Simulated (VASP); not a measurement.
# Ga2AsP (P-4m2) in VASP: notebook

The runs below take Ga2AsP through single point, relaxation of cell and atoms, with PBE.

Program: VASP 6.6.1. These are calculated values, not measurements. Logs are shortened: lines on timing, memory, paths and dates and some standing lists are left out, and cuts for length are marked.

## 1. The cell of the first run

Symmetry: P-4m2, No. 115, tetragonal system. The conventional cell has a = 3.976 Å, b = 3.976 Å, c = 5.625 Å, α = 90.00°, β = 90.00°, γ = 90.00°. Ga (site symmetry 2mm) has 2 P at 2.41 Å and 2 As at 2.46 Å within 3.2 Å. Within 3.2 Å of P (site symmetry -4m2) lie 4 Ga at 2.41 Å. Within 3.3 Å of As (site symmetry -4m2) lie 4 Ga at 2.46 Å.

## 2. Single point, PBE

The input, INCAR:

```
SYSTEM = Ga2AsP
PREC = Accurate
ENCUT = 520
EDIFF = 1E-6
ISMEAR = 0
SIGMA = 0.02
LREAL = .FALSE.
LASPH = .TRUE.
NELM = 60
ALGO = Normal
ISIF = 2
LWAVE = .FALSE.
LCHARG = .FALSE.
GGA = PE
NBANDS = 26
```

The input, KPOINTS:

```
regular mesh
0
G
  8 8 6
  0 0 0
```

The input, POSCAR:

```
Ga2AsP
1.0
    3.9759869172      0.0000000000      0.0000000000
    0.0000000000      3.9759869172      0.0000000000
    0.0000000000      0.0000000000      5.6254705427
Ga P As
2 1 1
Direct
    0.5000000000      0.0000000000      0.7409492971
    0.0000000000      0.5000000000      0.2590507029
    0.5000000000      0.5000000000      0.5000000000
    0.0000000000      0.0000000000      0.0000000000
```

Potentials or basis: VASP PAW PBE potentials, release 64 (Ga_d, P, As).

On the command line:

```
cat potpaw_PBE.64/Ga_d/POTCAR potpaw_PBE.64/P/POTCAR potpaw_PBE.64/As/POTCAR > POTCAR
mpirun -np 1 vasp_std > vasp.out
```

OUTCAR:

```text
SYSTEM = Ga2AsP
   PREC = Accurate
   ENCUT = 520
   EDIFF = 1E-6
   ISMEAR = 0
   LREAL = .FALSE.
   LASPH = .TRUE.
   NELM = 60
   ISIF = 2
   GGA = PE

 ion  position               nearest neighbor table
   1  0.500  0.000  0.741-   3 2.41   3 2.41   4 2.46   4 2.46
   2  0.000  0.500  0.259-   3 2.41   3 2.41   4 2.46   4 2.46
   3  0.500  0.500  0.500-   1 2.41   2 2.41   1 2.41   2 2.41
   4  0.000  0.000  0.000-   1 2.46   2 2.46   2 2.46   1 2.46

  LATTYP: Found a simple tetragonal cell.
 ALAT       =     3.9759869172
 C/A-ratio  =     1.4148614319

  Lattice vectors:

 A1 = (   3.9759869172,   0.0000000000,   0.0000000000)
 A2 = (   0.0000000000,   3.9759869172,   0.0000000000)
 A3 = (   0.0000000000,   0.0000000000,   5.6254705427)

Analysis of symmetry for initial positions (statically):
=====================================================================
 Subroutine PRICEL returns:
 Original cell was already a primitive cell.

 Routine SETGRP: Setting up the symmetry group for a
 simple tetragonal supercell.

 Subroutine GETGRP returns: Found  8 space group operations
 (whereof  8 operations were pure point group operations)
 out of a pool of 16 trial point group operations.

The static configuration has the point symmetry D_2d.

Analysis of symmetry for dynamics (positions and initial velocities):
=====================================================================
 Subroutine PRICEL returns:
 Original cell was already a primitive cell.

 Routine SETGRP: Setting up the symmetry group for a
 simple tetragonal supercell.

 Subroutine GETGRP returns: Found  8 space group operations
 (whereof  8 operations were pure point group operations)
 out of a pool of 16 trial point group operations.

The dynamic configuration has the point symmetry D_2d.

 Subroutine INISYM returns: Found  8 space group operations
 (whereof  8 operations are pure point group operations),
 and found     1 'primitive' translations

----------------------------------------------------------------------------------------

                                     Primitive cell

  volume of cell :      88.9301

  direct lattice vectors                    reciprocal lattice vectors
     3.975986917  0.000000000  0.000000000     0.251509882  0.000000000  0.000000000
     0.000000000  3.975986917  0.000000000     0.000000000  0.251509882  0.000000000
     0.000000000  0.000000000  5.625470543     0.000000000  0.000000000  0.177762908
[... 88 lines left out ...]
   EDIFF  = 0.1E-05   stopping-criterion for ELM
   LREAL  =      F    real-space projection
   EDIFFG = 0.1E-04   stopping-criterion for IOM
   NSW    =      0    number of steps for IOM
   IBRION =     -1    ionic relax: 0-MD 1-quasi-New 2-CG
   NFREE  =      0    steps in history (QN), initial steepest desc. (CG)
   ISIF   =      2    stress and relaxation
   ISYM   =      2    0-nonsym 1-usesym 2-fastsym
   POTIM  = 0.5000    time-step for ionic-motion
   TEBEG  =    0.0;   TEEND  =   0.0 temperature during run
   PSTRESS=    0.0 pullay stress
   NELECT =      36.0000    total number of electrons
   NUPDOWN=      -1.0000    fix difference up-down
   EMIN   =  10.00;   EMAX   =-10.00  energy-range for DOS
   EFERMI =   0.00;   METHOD = LEGACY
   ISMEAR =     0;   SIGMA  =   0.02  broadening in eV -4-tet -1-fermi 0-gaus
   EFERMI_NEDOS =   21; number of points for ismear=-14 and -15
   IALGO  =     38    algorithm
   IMIX   =      4    mixing-type and parameters
     AMIX     =   0.40;   BMIX     =  1.00
     AMIX_MAG =   1.60;   BMIX_MAG =  1.00
  volume/ion in A,a.u.               =      22.23       150.03
  Fermi-wavevector in a.u.,A,eV,Ry     =   1.211043  2.288539 19.954633  1.466624
  Thomas-Fermi vector in A             =   2.346570
   LORBIT       =      0    0 simple, 1 ext, 2 COOP (PROOUT), +10 PAW based schemes
   GGA     = PE    functional components
   LHFCALC =     F    Hartree Fock is set to
   AEXX    =    0.0000 exact exchange contribution
   IVDW    =     0    specifies the selected vdW correction
   LEPSILON=     F    determine dielectric tensor
   LRPA    =     F    only Hartree local field effects (RPA)
 non-spin polarized calculation
 Gauss-broadening in eV      SIGMA  =   0.02
  energy-cutoff  :      520.00
  volume of cell :       88.93
 maximum number of plane-waves:      2432
 NGX is ok and might be reduce to    30
   NGX = 15   NGY = 15   NGZ = 21

 number of electron      35.9999990 magnetization

 Free energy of the ion-electron system (eV)
  ---------------------------------------------------
  ext. energy  EPLUGINS =         0.00000000
  ---------------------------------------------------
  free energy    TOTEN  =       -17.36378829 eV

  energy without entropy =      -17.36378829  energy(sigma->0) =      -17.36378829

 E-fermi :   4.0234     XC(G=0):  -9.5378

 val. band max:        3.9407138158   @ k =   0.0000   0.0000   0.0000
 cond. band min:       4.7484392122   @ k =   0.0000   0.0000   0.0000
 fundamental gap:      0.8077253965
 Fermi energy:         4.0233957326

 k-point     1 :       0.0000    0.0000    0.0000
  band No.  band energies     occupation
      1     -10.8149      2.00000
      2     -10.7160      2.00000
      3     -10.7160      2.00000
      4     -10.7157      2.00000
      5     -10.6658      2.00000
      6     -10.6658      2.00000
[... 685 lines left out ...]
     25      10.6231      0.00000
     26      10.6834      0.00000

 [... further k-points ...]

------------------------ aborting loop because EDIFF is reached ----------------------------------------

  FORCE on cell =-STRESS in cart. coord.  units (eV):
  Direction    XX          YY          ZZ          XY          YZ          ZX
  --------------------------------------------------------------------------------------
  -------------------------------------------------------------------------------------
  Total        0.0509252      0.0509252      0.0534886      0.0000000      0.0000000      0.0000000
  in kB        0.9174756      0.9174756      0.9636585      0.0000000      0.0000000      0.0000000
  external PRESSURE =       0.9328699 kB  Pullay stress =       0.0000000 kB

 VOLUME and BASIS-vectors are now :
 -----------------------------------------------------------------------------
  energy-cutoff  :      520.00
  volume of cell :       88.93
      direct lattice vectors                 reciprocal lattice vectors
     3.975986917  0.000000000  0.000000000     0.251509882  0.000000000  0.000000000
     0.000000000  3.975986917  0.000000000     0.000000000  0.251509882  0.000000000
     0.000000000  0.000000000  5.625470543     0.000000000  0.000000000  0.177762908

 POSITION                                       TOTAL-FORCE (eV/Angst)
 -----------------------------------------------------------------------------------
      1.98799      0.00000      4.16819        -0.000000      0.000000     -0.014501
      0.00000      1.98799      1.45728         0.000000      0.000000      0.014501
      1.98799      1.98799      2.81274         0.000000     -0.000000      0.000000
      0.00000      0.00000      0.00000         0.000000      0.000000      0.000000
 -----------------------------------------------------------------------------------
    total drift:                                0.000000      0.000000     -0.000000

  FREE ENERGIE OF THE ION-ELECTRON SYSTEM (eV)
  ---------------------------------------------------
  free  energy   TOTEN  =       -17.3637882859 eV

  energy  without entropy=      -17.3637882859  energy(sigma->0) =      -17.36378829
```

Run time: 3.1 min. Hardware: 1 thread of Intel Xeon 8259CL, shared host; peak memory 0.27 GiB.

What came out:

```yaml
Free_energy: -17.3638 eV
Pressure: 0.1 GPa
Largest_force: 0.015 eV/Å
Band_gap_on_the_k_mesh: 0.81 eV
```

Forces in eV/Å, atoms in the order of the input:
```
Ga   0.000  0.000 -0.015
Ga   0.000  0.000  0.015
P    0.000  0.000  0.000
As   0.000  0.000  0.000
```

Levels at points of the mesh, in eV from the valence-band top:
```csv
k point,band 16,band 17,band 18,band 19,band 20,band 21
"(0.00, 0.00, 0.00)",-0.04,0.00,0.00,0.81,1.62,1.68
"(0.50, 0.00, 0.00)",-3.22,-1.46,-0.90,2.59,3.08,5.44
"(0.50, 0.50, 0.00)",-2.58,-2.58,-2.46,1.34,1.73,1.73
"(0.00, 0.00, 0.50)",-1.90,-1.36,-1.36,1.85,2.25,3.32
"(0.50, 0.00, 0.50)",-1.13,-1.09,-0.80,1.16,1.19,4.43
"(0.50, 0.50, 0.50)",-3.41,-3.26,-3.22,4.52,4.52,4.63
```

A k mesh can miss the band edges.

## 3. Relaxation of cell and atoms, PBE

The input, INCAR:

```
ALGO = Normal
EDIFF = 1E-6
EDIFFG = -0.01
ENCUT = 600
GGA = PE
IBRION = 2
ISIF = 3
ISMEAR = 0
LASPH = T
LCHARG = F
LREAL = F
LWAVE = F
NELM = 80
NSW = 100
PREC = Accurate
SIGMA = 0.02
```

The input, KPOINTS:

```
k-points
0
Gamma
  8 8 6
```

The input, POSCAR:

```
Ga2AsP
1.0
    3.9952189035      0.0000000000      0.0000000000
    0.0000000000      3.9952189035      0.0000000000
    0.0000000000      0.0000000000      5.5741452814
Ga P As
2 1 1
Direct
    0.5000000000      0.0000000000      0.7409666558
    0.0000000000      0.5000000000      0.2590333442
    0.5000000000      0.5000000000      0.5000000000
    0.0000000000      0.0000000000      0.0000000000
```

Potentials or basis: VASP PAW PBE potentials, release 64 (Ga_d, P, As).

On the command line:

```
cat potpaw_PBE.64/Ga_d/POTCAR potpaw_PBE.64/P/POTCAR potpaw_PBE.64/As/POTCAR > POTCAR
mpirun -np 1 vasp_std > vasp.out
```

It took 6.3 min on 1 thread of Intel Xeon 8259CL, shared host; peak memory 0.32 GiB.

It converged, with:

```yaml
Free_energy: -17.3636 eV
Relaxed_volume: 22.26 Å³/atom
Relaxed_cell: a = 3.978 Å, b = 3.978 Å, c = 5.627 Å, α = 90.00°, β = 90.00°, γ = 90.00°
Space_group_after_relaxing_to_0.1_Å: P-4m2 (No. 115)
Energy_gained_by_relaxing: 0.6 meV/atom
Ionic_steps: 5
Pressure_after_relaxing: 0.0 GPa
Band_gap_on_the_k_mesh: 0.80 eV
```

The path:
```csv
step,energy change (eV),largest force (eV/Å),pressure (GPa),volume (Å³)
1,0.0000,0.0187,0.02,88.97
2,-0.0016,0.0048,0.03,89.00
3,-0.0023,0.0134,0.00,89.03
4,-0.0023,0.0121,0.00,89.03
5,-0.0024,0.0007,-0.02,89.03
```

Final structure:
```cif
data_structure
_symmetry_space_group_name_H-M 'P 1'
_symmetry_Int_Tables_number 1
_cell_length_a 3.9778
_cell_length_b 3.9778
_cell_length_c 5.6269
_cell_angle_alpha 90.000
_cell_angle_beta 90.000
_cell_angle_gamma 90.000
_cell_volume 89.03
loop_
_atom_site_label
_atom_site_type_symbol
_atom_site_fract_x
_atom_site_fract_y
_atom_site_fract_z
_atom_site_occupancy
Ga1 Ga 0.50000 0.00000 0.74073 1
Ga2 Ga 0.00000 0.50000 0.25927 1
P1 P 0.50000 0.50000 0.50000 1
As1 As 0.00000 0.00000 0.00000 1
```

Levels at points of the mesh, in eV from the valence-band top:
```
           k point  band 15  band 16  band 17  band 18  band 19  band 20  band 21  band 22
(0.00, 0.00, 0.00)    -2.61    -0.04     0.00     0.00     0.80     1.62     1.68     3.78
(0.50, 0.00, 0.00)    -3.26    -3.21    -1.47    -0.89     2.58     3.08     5.43     5.46
(0.50, 0.50, 0.00)    -2.70    -2.57    -2.57    -2.45     1.34     1.73     1.73     1.86
(0.00, 0.00, 0.50)    -1.90    -1.90    -1.36    -1.36     1.84     2.25     3.31     3.46
(0.50, 0.00, 0.50)    -1.41    -1.13    -1.08    -0.80     1.16     1.19     4.43     4.55
(0.50, 0.50, 0.50)    -3.40    -3.40    -3.26    -3.21     4.52     4.52     4.62     4.72
```
